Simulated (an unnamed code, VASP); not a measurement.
**SnH2 in VASP and in the unnamed code**

Contents of INCAR:

```
SYSTEM = SnH2
ALGO     = Normal         ! electronic algorithm
EDIFF    = 1E-7           ! SCF threshold, eV
EDIFFG   = -0.05          ! ionic threshold
ENCUT    = 600            ! plane-wave cutoff, eV
GGA      = PE             ! functional
IBRION   = 2              ! ionic algorithm
ISIF     = 3              ! what is computed and relaxed
ISMEAR   = 0              ! smearing method
LASPH    = .True.         ! aspherical terms in the spheres
LCHARG   = .False.        ! write CHGCAR
LREAL    = .False.        ! projectors in reciprocal space
LWAVE    = .False.        ! write WAVECAR
NELM     = 80             ! most SCF steps
NSW      = 80             ! ionic steps
PREC     = Accurate       ! precision mode
SIGMA    = 0.1            ! smearing width, eV
```

Contents of KPOINTS:

```
k-points
0
Gamma
  8 8 8
  0 0 0
```

Contents of POSCAR:

```
SnH2
1.0
    0.0000000000      2.1794425878      2.1794425878
    2.1794425878      0.0000000000      2.1794425878
    2.1794425878      2.1794425878      0.0000000000
Sn H
1 2
Direct
    0.0000000000      0.0000000000      0.0000000000
    0.7500000000      0.7500000000      0.7500000000
    0.2500000000      0.2500000000      0.2500000000
```

Input for the unnamed code:

```yaml
crystal:
  lattice:
    - [0.0, 2.1794425878, 2.1794425878]
    - [2.1794425878, 0.0, 2.1794425878]
    - [2.1794425878, 2.1794425878, 0.0]
  atoms:
    - { symbol: Sn, position: [0.0, 0.0, 0.0] }
    - { symbol: H, position: [0.75, 0.75, 0.75] }
    - { symbol: H, position: [0.25, 0.25, 0.25] }
basis:
  ecutwfc: 420
kpoints:
  mp_grid: { grid: [8, 8, 8] }
hamiltonian:
  xc: pbe
scf:
  occupations: { method: gaussian, width: 0.1 }
output:
  forces: true
  stress: true
  eigenvalues: true
relax:
  adjacent_minimum: "off"
  f_tol: 0.05
  max_steps: 60
  cell: { stress_tol: 0.5 }
```

Alike in both runs: task relaxation of cell and atoms; functional PBE; k mesh 8 × 8 × 8; occupations gaussian, width 0.1 eV; no spin polarisation.

```csv
,VASP,unnamed code
version,VASP 6.6.1,unnamed code
potentials or method,"VASP PAW PBE potentials, release 64 (Sn_d, H), cutoff 600 eV","scalar-relativistic, plane waves, PAW"
valence electrons in the cell,16,16
```

The unnamed code gave:

```
gap on the k mesh at the Fermi level, each at its own relaxed structure (eV) : none
relaxed volume (Å³/atom)                                                     : 12.73
relaxed cell length with the largest relative difference (Å)                 : 3.780
```

Estimate VASP's values.

gap on the k mesh at the Fermi level, each at its own relaxed structure (eV): none; relaxed volume (Å³/atom): 12.56; relaxed cell length with the largest relative difference (Å): 3.763.

A gap of «none» marks a metal or a gap that the smearing closes.

Noted on VASP's run: the volume moved by over 15 %.

How long it took:

- unnamed code: 5 s of wall time on 1 thread (processor not recorded), started by `dft run input.yaml --threads 1 --pin off --max-ram 1331MiB --backend cpu --events-out ev --progress --plain --runs-dir out`.

Each run was timed once on a shared host, so it is rough. The unnamed code's time covers its whole relaxation, of 10 steps. The unnamed code was a development build. These times show the scale of the cost.
